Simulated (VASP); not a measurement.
A run of VASP 6.6.1:

File POSCAR:

```
GaN
1.0
    3.1753882947      0.0000000000      0.0000000000
   -1.5876941474      2.7499669301      0.0000000000
    0.0000000000      0.0000000000     21.3200000000
Ga N
1 1
Direct
    0.3333333333      0.6666666667      0.6461329690
    0.0000000000      0.0000000000      0.6468401061
```

File INCAR.step1:

```
SYSTEM = GaN
  ALGO = Normal
  DIPOL = 0.5 0.5 0.646
  EDIFF = 1E-5
  ENCUT = 520
  GGA = PE
  GGA_COMPAT = .FALSE.
  IDIPOL = 3
  ISIF = 2
  ISMEAR = 0
  LASPH = .TRUE.
  LDIPOL = .TRUE.
  LREAL = .FALSE.
  LWAVE = .TRUE.
  NBANDS = 16
  NELM = 120
  NELMDL = -8
  PREC = Accurate
  SIGMA = 0.04
```

The input INCAR.step2:

```
SYSTEM = GaN
  ALGO = Normal
  DIPOL = 0.5 0.5 0.646
  EDIFF = 1E-6
  ENCUT = 520
  GGA = PE
  GGA_COMPAT = .FALSE.
  HFSCREEN = 0.2079
  IDIPOL = 3
  ISIF = 2
  ISMEAR = 0
  ISTART = 1
  LASPH = .TRUE.
  LCHARG = .TRUE.
  LDIPOL = .TRUE.
  LELF = .TRUE.
  LHFCALC = .TRUE.
  LREAL = .FALSE.
  LVACPOTAV = .TRUE.
  LVHAR = .TRUE.
  LWAVE = .FALSE.
  NBANDS = 16
  NELM = 120
  PREC = Accurate
  PRECFOCK = Normal
  SIGMA = 0.04
```

KPOINTS

```
k-points
0
G
  6 6 1
  0 0 0
```

Potentials or basis: VASP PAW PBE potentials, release 64 (Ga_d, N).

Run with:

```bash
$ cat potpaw_PBE.64/Ga_d/POTCAR potpaw_PBE.64/N/POTCAR > POTCAR
$ cp INCAR.step1 INCAR
$ mpirun -np 1 vasp_std > vasp.out
$ cp INCAR.step2 INCAR
$ mpirun -np 1 vasp_std > vasp.out
```

Hardware: 1 thread of Oxide Virtual Turin-like Processor, on a shared host.

**Question.** Estimate the wall time of this run.

**Answer.** It took 39 min on 1 thread of Oxide Virtual Turin-like Processor, with other jobs on the host, peak memory 0.39 GiB. Counts: k points 7.
